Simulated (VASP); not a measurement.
# SrTa2O6 (a cell with a defect) in VASP: settings compared, part 2 of 2

VASP 6.6.1. Earlier steps stand in the parts before.

### 5 Single point, PBE, collinear spin, ferromagnetic start

Contents of INCAR:

```
PREC     = Accurate       # precision mode
ENCUT    = 520            # plane-wave cutoff, eV
EDIFF    = 1E-6           # SCF threshold, eV
ISMEAR   = -1             # smearing method
SIGMA    = 0.05           # smearing width, eV
LREAL    = False          # projectors in reciprocal space
LASPH    = True           # aspherical terms in the spheres
NELM     = 200            # most SCF steps
ALGO     = Normal         # electronic algorithm
ISIF     = 2              # what is computed and relaxed
LWAVE    = False          # write WAVECAR
LCHARG   = False          # write CHGCAR
ISPIN    = 2              # spin polarisation
MAGMOM   = 3 0 0 0 0 0 0 0 0 # initial moments
LORBIT   = 11             # projections on sites
LMAXMIX  = 4              # l up to which the mixer works
GGA      = PE             # functional
NELECT   = 69.0         
NBANDS   = 48             # bands
GGA_COMPAT= False
```

Contents of KPOINTS:

```
Automatic mesh
0
Gamma
  2 2 2
  0.5 0.5 0.5
```

Contents of POSCAR:

```
SrTa2O6
1.0
    7.9708780000      0.0000000000      0.0000000000
    0.0000000000      3.9854390000      0.0000000000
    0.0000000000      0.0000000000      3.9854390000
Sr Ta O
1 2 6
Direct
    0.4728130000      0.9962900000      0.9618580000
    0.2283070000      0.4599520000      0.4729550000
    0.7549270000      0.5199920000      0.4934450000
    0.2691240000      0.4616500000      0.9647370000
    0.7501810000      0.4488880000      0.9815130000
    0.0068800000      0.5080110000      0.4726980000
    0.5022260000      0.5061430000      0.4949850000
    0.2449110000      0.0125500000      0.5343760000
    0.7515830000      0.0114310000      0.4817840000
```

Launch:

```bash
$ cat potpaw_PBE.64/Sr_sv/POTCAR potpaw_PBE.64/Ta_pv/POTCAR potpaw_PBE.64/O/POTCAR > POTCAR
$ mpirun -np 1 vasp_std > vasp.out
```

Run time: 72 s. Hardware: 1 thread of Intel Xeon 6975P-C, shared host; peak memory 0.28 GiB.

The run converged. Its results:

```
Free energy                                           : -76.1211 eV
Largest force                                         : 4.647 eV/Å
Net moment                                            : 1.00 μB per cell
Site moments                                          : Sr +0.02; Ta +0.36, +0.37; O +0.01, +0.03, -0.02, +0.00 μB
Valence electrons inside the program's atomic spheres : Sr 8.05; Ta 9.20, 8.91; O 5.12, 5.08, 5.15, 5.14
```

Forces in eV/Å, atoms in the order of the input:
```
Sr   0.979 -0.232  0.180
Ta   3.378  3.177 -0.303
Ta   0.858 -0.897 -0.622
O   -0.304  0.941  2.016
O   -0.595  1.459  0.366
O   -3.599  0.437 -0.056
O   -0.730  0.265 -0.502
O    0.557 -4.161 -1.281
O   -0.544 -0.989  0.202
```

Levels at points of the mesh, in eV from the Fermi level:
Spin up:
```
           k point  band 31  band 32  band 33  band 34  band 35  band 36  band 37  band 38  band 39  band 40
(0.25, 0.25, 0.25)    -5.20    -4.94    -4.67    -4.52    -0.14     0.22     0.46     0.74     1.42     1.66
```
Spin down:
```tsv
k point	band 31	band 32	band 33	band 34	band 35	band 36	band 37	band 38
(0.25, 0.25, 0.25)	-5.15	-4.90	-4.61	-4.50	0.34	0.58	0.72	0.96
```

Caveat: the k points lie up to 0.79 Å⁻¹ apart; the cell carries a net charge on a neutralising background, which shifts energy and pressure; the cell is charged against a uniform background, so pressure and absolute levels hang on convention; spin-orbit coupling is left out, which moves the levels of the heavy elements.

### 6 Single point, PBEsol, collinear spin, ferromagnetic start

Contents of INCAR:

```
  PREC = Accurate
  ENCUT = 520
  EDIFF = 1E-6
  ISMEAR = -1
  SIGMA = 0.05
  LREAL = F
  LASPH = T
  NELM = 200
  ALGO = Normal
  ISIF = 2
  LWAVE = F
  LCHARG = F
  ISPIN = 2
  MAGMOM = 3 0 0 0 0 0 0 0 0
  LORBIT = 11
  LMAXMIX = 4
  GGA = PS
  NELECT = 63.0
  NBANDS = 48
  GGA_COMPAT = F
```

KPOINTS is that of step 5.

POSCAR is that of step 5.

Potentials or basis: VASP PAW PBE potentials, release 64 (Sr_sv, Ta_pv, O).

Launch:

```bash
$ cat potpaw_PBE.64/Sr_sv/POTCAR potpaw_PBE.64/Ta_pv/POTCAR potpaw_PBE.64/O/POTCAR > POTCAR
$ mpirun -np 1 vasp_std > vasp.out
```

OUTCAR:

```text
PREC = Accurate
   ENCUT = 520
   EDIFF = 1E-6
   ISMEAR = -1
   LREAL = F
   LASPH = T
   NELM = 200
   ISIF = 2
   ISPIN = 2
   LORBIT = 11
   GGA = PS
   NELECT = 63.0

 ion  position               nearest neighbor table
   1  0.473  0.996  0.962-   4 2.46   8 2.49   4 2.68   7 2.71   7 2.77   5 2.85   7 2.90   8 2.92
                             9 2.93   7 2.95   9 3.04   5 3.11   2 3.32   2 3.37   3 3.48   2 3.49
   2  0.228  0.460  0.473-   6 1.78   8 1.80   4 1.99   4 2.05   7 2.19   8 2.22   1 3.32   1 3.37
                             1 3.49   1 3.54
   3  0.755  0.520  0.493-   9 1.96   5 1.97   6 2.01   7 2.02   9 2.03   5 2.06   1 3.48   1 3.59
                             1 3.63   1 3.73
   4  0.269  0.462  0.965-   2 1.99   2 2.05   1 2.46   1 2.68
   5  0.750  0.449  0.982-   3 1.97   3 2.06   1 2.85   1 3.11
   6  0.007  0.508  0.473-   2 1.78   3 2.01
   7  0.502  0.506  0.495-   3 2.02   2 2.19   1 2.71   1 2.77   1 2.90   1 2.95
   8  0.245  0.013  0.534-   2 1.80   2 2.22   1 2.49   1 2.92
   9  0.752  0.011  0.482-   3 1.96   3 2.03   1 2.93   1 3.04

  LATTYP: Found a simple tetragonal cell.
 ALAT       =     3.9854390000
 C/A-ratio  =     2.0000000000

  Lattice vectors:

 A1 = (   0.0000000000,   3.9854390000,   0.0000000000)
 A2 = (   0.0000000000,   0.0000000000,   3.9854390000)
 A3 = (   7.9708780000,   0.0000000000,   0.0000000000)

Analysis of symmetry for initial positions (statically):
=====================================================================
 Subroutine PRICEL returns:
 Original cell was already a primitive cell.

 Routine SETGRP: Setting up the symmetry group for a
 simple tetragonal supercell.

 Subroutine GETGRP returns: Found  1 space group operations
 (whereof  1 operations were pure point group operations)
 out of a pool of 16 trial point group operations.

The static configuration has the point symmetry C_1 .

Analysis of symmetry for dynamics (positions and initial velocities):
=====================================================================
 Subroutine PRICEL returns:
 Original cell was already a primitive cell.

 Routine SETGRP: Setting up the symmetry group for a
 simple tetragonal supercell.

 Subroutine GETGRP returns: Found  1 space group operations
 (whereof  1 operations were pure point group operations)
 out of a pool of 16 trial point group operations.

The dynamic configuration has the point symmetry C_1 .

Analysis of structural, dynamic, and magnetic symmetry:
=====================================================================
 Subroutine PRICEL returns:
 Original cell was already a primitive cell.

 Routine SETGRP: Setting up the symmetry group for a
 simple tetragonal supercell.

 Subroutine GETGRP returns: Found  1 space group operations
 (whereof  1 operations were pure point group operations)
 out of a pool of 16 trial point group operations.

The overall configuration has the point symmetry C_1 .

 Subroutine INISYM returns: Found  1 space group operations
 (whereof  1 operations are pure point group operations),
 and found     1 'primitive' translations

----------------------------------------------------------------------------------------

                                     Primitive cell

  volume of cell :     126.6072

  direct lattice vectors                    reciprocal lattice vectors
[... 98 lines left out ...]
   IMIX   =      4    mixing-type and parameters
     AMIX     =   0.40;   BMIX     =  1.00
     AMIX_MAG =   1.60;   BMIX_MAG =  1.00
  volume/ion in A,a.u.               =      14.07        94.93
  Fermi-wavevector in a.u.,A,eV,Ry     =   1.297285  2.451514 22.897915  1.682949
  Thomas-Fermi vector in A             =   2.428688
   LORBIT       =     11    0 simple, 1 ext, 2 COOP (PROOUT), +10 PAW based schemes
   GGA     = PS    functional components
   LHFCALC =     F    Hartree Fock is set to
   AEXX    =    0.0000 exact exchange contribution
   IVDW    =     0    specifies the selected vdW correction
   LEPSILON=     F    determine dielectric tensor
   LRPA    =     F    only Hartree local field effects (RPA)
 spin polarized calculation
  energy-cutoff  :      520.00
  volume of cell :      126.61
 maximum number of plane-waves:      3410
 NGX is ok and might be reduce to    60
   NGX = 29   NGY = 15   NGZ = 15

 number of electron      63.0000003 magnetization       0.0483511

 number of electron      63.0000004 magnetization      -0.4772777

 Free energy of the ion-electron system (eV)
  ---------------------------------------------------
  ext. energy  EPLUGINS =         0.00000000
  ---------------------------------------------------
  free energy    TOTEN  =       -84.54481913 eV

  energy without entropy =      -84.47821199  energy(sigma->0) =      -84.51151556

 E-fermi :  -1.0655     XC(G=0):  -9.6790

 val. band max:       -1.0945096770   @ k =   0.2500  -0.2500  -0.2500
 cond. band min:      -1.0643489472   @ k =   0.2500   0.2500  -0.2500
 fundamental gap:      0.0301607298
 Fermi energy:        -1.0655305395

 spin component 1

 k-point     1 :       0.2500    0.2500    0.2500
  band No.  band energies     occupation
      1     -33.8710      1.00000
      2     -33.7893      1.00000
      3     -33.7668      1.00000
      4     -33.6950      1.00000
      5     -33.5638      1.00000
      6     -33.4097      1.00000
[... 173 lines left out ...]
     42       9.2123      0.00000
     43       9.3089      0.00000
 Fermi energy:        -1.0655305395

 spin component 2

 k-point     1 :       0.2500    0.2500    0.2500
  band No.  band energies     occupation
      1     -33.8048      1.00000
      2     -33.7684      1.00000
      3     -33.7297      1.00000
      4     -33.7024      1.00000
      5     -33.5988      1.00000
      6     -33.4527      1.00000
[... 173 lines left out ...]
     42       8.9346      0.00000
     43       9.3142      0.00000
 [bands above 43 left out]

------------------------ aborting loop because EDIFF is reached ----------------------------------------

  FORCE on cell =-STRESS in cart. coord.  units (eV):
  Direction    XX          YY          ZZ          XY          YZ          ZX
  --------------------------------------------------------------------------------------
  -------------------------------------------------------------------------------------
  Total      -25.9295581    -27.9647539    -32.5705687     -3.2227069     -1.2397684      0.2318937
  in kB     -328.1309555   -353.8857615   -412.1709973    -40.7824108    -15.6889058      2.9345470
  external PRESSURE =    -364.7292381 kB  Pullay stress =       0.0000000 kB

 VOLUME and BASIS-vectors are now :
 -----------------------------------------------------------------------------
  energy-cutoff  :      520.00
  volume of cell :      126.61
      direct lattice vectors                 reciprocal lattice vectors
     7.970878000  0.000000000  0.000000000     0.125456694  0.000000000  0.000000000
     0.000000000  3.985439000  0.000000000     0.000000000  0.250913387  0.000000000
     0.000000000  0.000000000  3.985439000     0.000000000  0.000000000  0.250913387

 POSITION                                       TOTAL-FORCE (eV/Angst)
 -----------------------------------------------------------------------------------
      3.76873      3.97065      3.83343         1.579551     -0.558319      0.714423
      1.81981      1.83311      1.88493         3.253560      3.840802     -0.132742
      6.01743      2.07240      1.96659         1.445503     -1.484881     -1.031084
      2.14515      1.83988      3.84490        -1.265305      0.330160      0.551723
      5.97960      1.78902      3.91176         0.076423      1.094860      0.708556
      0.05484      2.02465      1.88391        -4.620104      0.348324     -0.000514
      4.00318      2.01720      1.97273         0.126217     -0.008360     -0.255000
      1.95216      0.05002      2.12972        -0.794535     -3.941628     -0.809192
      5.99078      0.04556      1.92012         0.198689      0.379042      0.253831
 -----------------------------------------------------------------------------------
    total drift:                                0.000460     -0.000749     -0.000975

  FREE ENERGIE OF THE ION-ELECTRON SYSTEM (eV)
  ---------------------------------------------------
  free  energy   TOTEN  =       -84.5448191339 eV

  energy  without entropy=      -84.4782119880  energy(sigma->0) =      -84.51151556

 total charge

# of ion       s       p       d       tot
------------------------------------------
    1        1.983   5.733   0.104   7.819
    2        0.352   6.326   1.993   8.670
    3        0.322   6.286   1.768   8.376
    4        1.585   3.226   0.000   4.810
    5        1.593   3.142   0.000   4.735
    6        1.597   3.250   0.000   4.847
    7        1.576   3.215   0.000   4.791
    8        1.595   3.231   0.000   4.827
    9        1.592   3.183   0.000   4.775
--------------------------------------------------
tot         12.195  37.590   3.864  53.649

 magnetization (x)

# of ion       s       p       d       tot
------------------------------------------
    1        0.000   0.002   0.005   0.007
    2       -0.005  -0.001  -0.077  -0.083
    3        0.005   0.004   0.087   0.096
    4        0.002   0.115   0.000   0.117
    5       -0.014  -0.868   0.000  -0.882
    6        0.002   0.155   0.000   0.157
    7       -0.005  -0.330   0.000  -0.335
    8        0.011   0.695   0.000   0.706
    9       -0.003  -0.177   0.000  -0.180
--------------------------------------------------
tot         -0.006  -0.405   0.015  -0.396
```

Wall time 4.7 min (1 thread of Intel Xeon 6975P-C, shared host); peak memory 0.29 GiB.

Results:

```yaml
Free_energy: -84.5448 eV
Largest_force: 5.035 eV/Å
Net_moment: -0.48 μB per cell
Site_moments: Sr +0.01; Ta -0.08, +0.10; O +0.12, -0.88, +0.16, -0.34, +0.71, -0.18 μB
Valence_electrons_inside_the_program's_atomic_spheres: Sr 7.82; Ta 8.67, 8.38; O 4.81, 4.74, 4.85, 4.79, 4.83, 4.78
```

Forces in eV/Å, atoms in the order of the input:
```
Sr   1.580 -0.558  0.714
Ta   3.254  3.841 -0.133
Ta   1.446 -1.485 -1.031
O   -1.265  0.330  0.552
O    0.076  1.095  0.709
O   -4.620  0.348 -0.001
O    0.126 -0.008 -0.255
O   -0.795 -3.942 -0.809
O    0.199  0.379  0.254
```

Caveat: the k points lie up to 0.79 Å⁻¹ apart; the cell carries a net charge on a neutralising background, which shifts energy and pressure; the cell is charged against a uniform background, so pressure and absolute levels hang on convention; the PAW data sets were made with another functional, which shifts forces and pressure a little; spin-orbit coupling is left out, which moves the levels of the heavy elements.
